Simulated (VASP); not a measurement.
# Au (Fm-3m) in VASP: relaxation of cell and atoms with RPBE

Aim: the relaxation of cell and atoms of Au with RPBE.

All numbers are computed with VASP 6.6.1; they aren't measurements. Logs are shortened: lines on timing, memory, paths and dates and some standing lists are left out, and cuts for length are marked.

### Step 1. The cell of the first run

Symmetry: Fm-3m, No. 225, cubic system. The conventional cell has a = 4.198 Å, b = 4.198 Å, c = 4.198 Å, α = 90.00°, β = 90.00°, γ = 90.00°. Au (site symmetry m-3m) has 12 Au at 2.97 Å within 3.9 Å.

### Step 2. Relaxation of cell and atoms, RPBE

Contents of INCAR:

```
PREC = Accurate
ENCUT = 500
EDIFF = 1E-7
ISMEAR = -1
SIGMA = 0.15
LREAL = F
LASPH = T
NELM = 120
ALGO = Normal
ISIF = 3
LWAVE = F
LCHARG = F
GGA = RP
IBRION = 2
NSW = 80
EDIFFG = -0.001
GGA_COMPAT = F
NELMIN = 4
```

Contents of KPOINTS:

```
Automatic mesh
0
Gamma
  16 16 16
```

Contents of POSCAR:

```
Au
1.0
    0.0000000000      2.0990970579      2.0990970579
    2.0990970579      0.0000000000      2.0990970579
    2.0990970579      2.0990970579      0.0000000000
Au
1
Direct
    0.0000000000      0.0000000000      0.0000000000
```

Potentials or basis: VASP PAW PBE potentials, release 64 (Au).

On the command line:

```bash
cat potpaw_PBE.64/Au/POTCAR > POTCAR
mpirun -np 1 vasp_std > vasp.out
```

OUTCAR:

```text
PREC = Accurate
   ENCUT = 500
   EDIFF = 1E-7
   ISMEAR = -1
   LREAL = F
   LASPH = T
   NELM = 120
   ISIF = 3
   GGA = RP
   IBRION = 2
   NSW = 80
   EDIFFG = -0.001
   NELMIN = 4

 ion  position               nearest neighbor table
   1  0.000  0.000  0.000-

  LATTYP: Found a face centered cubic cell.
 ALAT       =     4.1981941158

  Lattice vectors:

 A1 = (   0.0000000000,   2.0990970579,   2.0990970579)
 A2 = (   2.0990970579,   0.0000000000,   2.0990970579)
 A3 = (   2.0990970579,   2.0990970579,   0.0000000000)

Analysis of symmetry for initial positions (statically):
=====================================================================
 Subroutine PRICEL returns:
 Original cell was already a primitive cell.

 Routine SETGRP: Setting up the symmetry group for a
 face centered cubic supercell.

 Subroutine GETGRP returns: Found 48 space group operations
 (whereof 48 operations were pure point group operations)
 out of a pool of 48 trial point group operations.

The static configuration has the point symmetry O_h .

Analysis of symmetry for dynamics (positions and initial velocities):
=====================================================================
 Subroutine PRICEL returns:
 Original cell was already a primitive cell.

 Routine SETGRP: Setting up the symmetry group for a
 face centered cubic supercell.

 Subroutine GETGRP returns: Found 48 space group operations
 (whereof 48 operations were pure point group operations)
 out of a pool of 48 trial point group operations.

The dynamic configuration has the point symmetry O_h .

 Subroutine INISYM returns: Found 48 space group operations
 (whereof 48 operations are pure point group operations),
 and found     1 'primitive' translations

----------------------------------------------------------------------------------------

                                     Primitive cell

  volume of cell :      18.4981

  direct lattice vectors                    reciprocal lattice vectors
     0.000000000  2.099097058  2.099097058    -0.238197657  0.238197657  0.238197657
     2.099097058  0.000000000  2.099097058     0.238197657 -0.238197657  0.238197657
     2.099097058  2.099097058  0.000000000     0.238197657  0.238197657 -0.238197657

  length of vectors
     2.968571528  2.968571528  2.968571528     0.412570443  0.412570443  0.412570443

  position of ions in fractional coordinates (direct lattice)
     0.000000000  0.000000000  0.000000000

  ion indices of the primitive-cell ions
   primitive index   ion index
                 1           1

----------------------------------------------------------------------------------------

 KPOINTS: Automatic mesh

Automatic generation of k-mesh.
 Grid dimensions read from file:
 generate k-points for:   16   16   16

 Generating k-lattice:

  Cartesian coordinates                     Fractional coordinates (reciprocal lattice)
    -0.014887354  0.014887354  0.014887354     0.062500000  0.000000000  0.000000000
     0.014887354 -0.014887354  0.014887354     0.000000000  0.062500000  0.000000000
     0.014887354  0.014887354 -0.014887354     0.000000000  0.000000000  0.062500000

  Length of vectors
     0.025785653  0.025785653  0.025785653

  Shift w.r.t. Gamma in fractional coordinates (k-lattice)
     0.000000000  0.000000000  0.000000000

 Subroutine IBZKPT returns following result:
 ===========================================

 Found    145 irreducible k-points:

 Following reciprocal coordinates:
            Coordinates               Weight
  0.000000  0.000000  0.000000      1.000000
  0.062500  0.000000  0.000000      8.000000
  0.125000  0.000000  0.000000      8.000000
  0.187500  0.000000  0.000000      8.000000
  0.250000  0.000000  0.000000      8.000000
  0.312500  0.000000  0.000000      8.000000
[... 16 lines left out ...]
 -0.125000  0.062500  0.000000     24.000000
 -0.062500  0.062500  0.000000     12.000000
 [... further k-points ...]
   k-points           NKPTS =    145   k-points in BZ     NKDIM =    145   number of bands    NBANDS=      9
   number of dos      NEDOS =    301   number of ions     NIONS =      1
   total plane-waves  NPLWV =  13824
   dimension x,y,z NGX =    24 NGY =   24 NGZ =   24
   dimension x,y,z NGXF=    48 NGYF=   48 NGZF=   48
   ions per type =               1
   NGX,Y,Z   is equivalent  to a cutoff of  13.44, 13.44, 13.44 a.u.
   NGXF,Y,Z  is equivalent  to a cutoff of  26.88, 26.88, 26.88 a.u.
 SYSTEM =  unknown system
   PREC   = accura    normal or accurate (medium, high low for compatibility)
   ISTART =      0    job   : 0-new  1-cont  2-samecut
   ICHARG =      2    charge: 1-file 2-atom 10-const
   ISPIN  =      1    spin polarized calculation?
   LNONCOLLINEAR =      F non collinear calculations
   LSORBIT =      F    spin-orbit coupling
   LASPH  =      T    aspherical Exc in radial PAW
   ENCUT  =  500.0 eV  36.75 Ry    6.06 a.u.   5.41  5.41  5.41*2*pi/ulx,y,z
   NELM   =    120;   NELMIN=  4; NELMDL= -5     # of ELM steps
   EDIFF  = 0.1E-06   stopping-criterion for ELM
   LREAL  =      F    real-space projection
   EDIFFG = -.1E-02   stopping-criterion for IOM
   NSW    =     80    number of steps for IOM
   IBRION =      2    ionic relax: 0-MD 1-quasi-New 2-CG
   NFREE  =      1    steps in history (QN), initial steepest desc. (CG)
   ISIF   =      3    stress and relaxation
   ISYM   =      2    0-nonsym 1-usesym 2-fastsym
   POTIM  = 0.5000    time-step for ionic-motion
   TEBEG  =    0.0;   TEEND  =   0.0 temperature during run
   PSTRESS=    0.0 pullay stress
   NELECT =      11.0000    total number of electrons
   NUPDOWN=      -1.0000    fix difference up-down
   EMIN   =  10.00;   EMAX   =-10.00  energy-range for DOS
   EFERMI =   0.00;   METHOD = LEGACY
   ISMEAR =    -1;   SIGMA  =   0.15  broadening in eV -4-tet -1-fermi 0-gaus
   EFERMI_NEDOS =   21; number of points for ismear=-14 and -15
   IALGO  =     38    algorithm
   IMIX   =      4    mixing-type and parameters
     AMIX     =   0.40;   BMIX     =  1.00
     AMIX_MAG =   1.60;   BMIX_MAG =  1.00
  volume/ion in A,a.u.               =      18.50       124.83
  Fermi-wavevector in a.u.,A,eV,Ry     =   1.376670  2.601529 25.786041  1.895221
  Thomas-Fermi vector in A             =   2.501894
   LORBIT       =      0    0 simple, 1 ext, 2 COOP (PROOUT), +10 PAW based schemes
   GGA     = RP    functional components
   LHFCALC =     F    Hartree Fock is set to
   AEXX    =    0.0000 exact exchange contribution
   IVDW    =     0    specifies the selected vdW correction
   LEPSILON=     F    determine dielectric tensor
   LRPA    =     F    only Hartree local field effects (RPA)
 conjugate gradient relaxation of ions
 non-spin polarized calculation
  energy-cutoff  :      500.00
  volume of cell :       18.50
 maximum number of plane-waves:       493
 NGX is ok and might be reduce to    24

--------------------------------------- Ionic step        1  -------------------------------------------

 number of electron      10.9999999 magnetization

 Free energy of the ion-electron system (eV)
  ---------------------------------------------------
  ext. energy  EPLUGINS =         0.00000000
  ---------------------------------------------------
  free energy    TOTEN  =        -2.64725180 eV

  energy without entropy =       -2.62538069  energy(sigma->0) =       -2.63631625

------------------------ aborting loop because EDIFF is reached ----------------------------------------

  FORCE on cell =-STRESS in cart. coord.  units (eV):
  Direction    XX          YY          ZZ          XY          YZ          ZX
  --------------------------------------------------------------------------------------
  -------------------------------------------------------------------------------------
  Total       -0.0142454     -0.0142454     -0.0142454      0.0000000      0.0000000     -0.0000000
  in kB       -1.2338388     -1.2338388     -1.2338388      0.0000000      0.0000000     -0.0000000
  external PRESSURE =      -1.2338388 kB  Pullay stress =       0.0000000 kB

 VOLUME and BASIS-vectors are now :
 -----------------------------------------------------------------------------
  energy-cutoff  :      500.00
  volume of cell :       18.50
      direct lattice vectors                 reciprocal lattice vectors
     0.000000000  2.099097058  2.099097058    -0.238197657  0.238197657  0.238197657
     2.099097058  0.000000000  2.099097058     0.238197657 -0.238197657  0.238197657
     2.099097058  2.099097058  0.000000000     0.238197657  0.238197657 -0.238197657
[... 71 lines left out ...]
 POSITION                                       TOTAL-FORCE (eV/Angst)
 -----------------------------------------------------------------------------------
      0.00000      0.00000      0.00000         0.000000      0.000000      0.000000
 -----------------------------------------------------------------------------------
    total drift:                                0.000000      0.000000     -0.000000

  FREE ENERGIE OF THE ION-ELECTRON SYSTEM (eV)
  ---------------------------------------------------
  free  energy   TOTEN  =        -2.6472600371 eV

  energy  without entropy=       -2.6254060723  energy(sigma->0) =       -2.63633305

--------------------------------------- Ionic step        4  -------------------------------------------

 number of electron      10.9999999 magnetization

 Free energy of the ion-electron system (eV)
  ---------------------------------------------------
  ext. energy  EPLUGINS =         0.00000000
  ---------------------------------------------------
  free energy    TOTEN  =        -2.64725998 eV

  energy without entropy =       -2.62540478  energy(sigma->0) =       -2.63633238

 E-fermi :   8.2840     XC(G=0): -12.1413

 val. band max:        8.2197622531   @ k =   0.5000   0.3125   0.1250
 cond. band min:       8.3064755369   @ k =   0.5000   0.1875   0.0625
 fundamental gap:      0.0867132838
 Fermi energy:         8.2840136831

 k-point     1 :       0.0000    0.0000    0.0000
  band No.  band energies     occupation
      1      -0.7005      2.00000
      2       4.0039      2.00000
      3       4.0039      2.00000
      4       4.0039      2.00000
      5       5.3073      2.00000
      6       5.3073      2.00000
      7      22.8818      0.00000
      8      26.4453      0.00000
      9      26.4453      0.00000

 k-point     2 :       0.0625    0.0000    0.0000
  band No.  band energies     occupation
      1      -0.5737      2.00000
      2       3.9665      2.00000
      3       4.0450      2.00000
      4       4.0450      2.00000
      5       5.2897      2.00000
      6       5.2897      2.00000
      7      23.0099      0.00000
      8      25.5609      0.00000
      9      26.5748      0.00000
[... 253 lines left out ...]
 k-point    24 :      -0.0625    0.0625    0.0000
  band No.  band energies     occupation
      1      -0.3659      2.00000
      2       3.8933      2.00000
      3       4.1019      2.00000
      4       4.1329      2.00000
      5       5.2025      2.00000
      6       5.3306      2.00000
      7      23.1887      0.00000
      8      24.7121      0.00000
      9      26.1237      0.00000

 [... further k-points ...]
[... 5 lines left out ...]
  --------------------------------------------------------------------------------------
  -------------------------------------------------------------------------------------
  Total       -0.0000209     -0.0000209     -0.0000209     -0.0000000     -0.0000000     -0.0000000
  in kB       -0.0018098     -0.0018098     -0.0018098     -0.0000000     -0.0000000     -0.0000000
  external PRESSURE =      -0.0018098 kB  Pullay stress =       0.0000000 kB

 VOLUME and BASIS-vectors are now :
 -----------------------------------------------------------------------------
  energy-cutoff  :      500.00
  volume of cell :       18.48
      direct lattice vectors                 reciprocal lattice vectors
     0.000000000  2.098376833  2.098376833    -0.238279413  0.238279413  0.238279413
     2.098376833 -0.000000000  2.098376833     0.238279413 -0.238279413  0.238279413
     2.098376833  2.098376833 -0.000000000     0.238279413  0.238279413 -0.238279413

 POSITION                                       TOTAL-FORCE (eV/Angst)
 -----------------------------------------------------------------------------------
      0.00000      0.00000      0.00000        -0.000000      0.000000     -0.000000
 -----------------------------------------------------------------------------------
    total drift:                                0.000000      0.000000     -0.000000

  FREE ENERGIE OF THE ION-ELECTRON SYSTEM (eV)
  ---------------------------------------------------
  free  energy   TOTEN  =        -2.6472599815 eV

  energy  without entropy=       -2.6254047812  energy(sigma->0) =       -2.63633238

 reached required accuracy - stopping structural energy minimisation
```

It took 44 s on 1 thread of Intel Xeon 8481C, shared host; peak memory 0.16 GiB.

What came out:

```
Free energy                           : -2.6473 eV
Relaxed volume                        : 18.48 Å³/atom
Relaxed cell                          : a = 2.968 Å, b = 2.968 Å, c = 2.968 Å, α = 60.00°, β = 60.00°, γ = 60.00°
Space group after relaxing (to 0.1 Å) : Fm-3m (No. 225)
Energy gained by relaxing             : 0.0 meV/atom
Ionic steps                           : 4
Pressure after relaxing               : 0.0 GPa
Band gap on the k mesh                : zero (an odd number of electrons rules out a gap without spin polarisation)
```

Final structure:
```
Au
1.0
     0.00000    2.09838    2.09838
     2.09838    0.00000    2.09838
     2.09838    2.09838    0.00000
Au
1
Direct
  0.00000 0.00000 0.00000
```

Caveat: the PAW data sets were made with another functional, which shifts forces and pressure a little; spin-orbit coupling is left out, which moves the levels of the heavy elements.

The gap in the log of VASP goes by the Fermi energy; the results here count the filled bands.